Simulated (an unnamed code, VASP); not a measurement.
**One calculation of YFe2, two programs**

```
CELL_PARAMETERS angstrom
3.35000 0.00000 0.00000
0.00000 3.35000 0.00000
0.00000 0.00000 15.00000
ATOMIC_POSITIONS crystal
Fe 0.00000 0.00000 0.00000
Fe 0.00000 0.00000 0.22000
Y 0.50000 0.50000 0.11000
```

Alike in both runs: task single point; functional PBE; k mesh 7 × 7 × 1; collinear spin.

|  | VASP | unnamed code |
| --- | --- | --- |
| version | VASP 6.6.1 | unnamed-code development build |
| potentials or method | VASP PAW PBE potentials, release 64 (Fe, Y_sv), cutoff 520 eV | scalar-relativistic |
| occupations | fermi-dirac, width 0.1 eV | fermi-dirac |

```tsv
	VASP	unnamed code	unnamed code less VASP
net moment per atom (μB)	1.72	1.73	+0.010
size of the moment on the site where the two differ most (μB)	0.51	0.31	-0.200
```

Site moments also hang on the region over which each program counts them. The unnamed code's warnings: stability check not made.
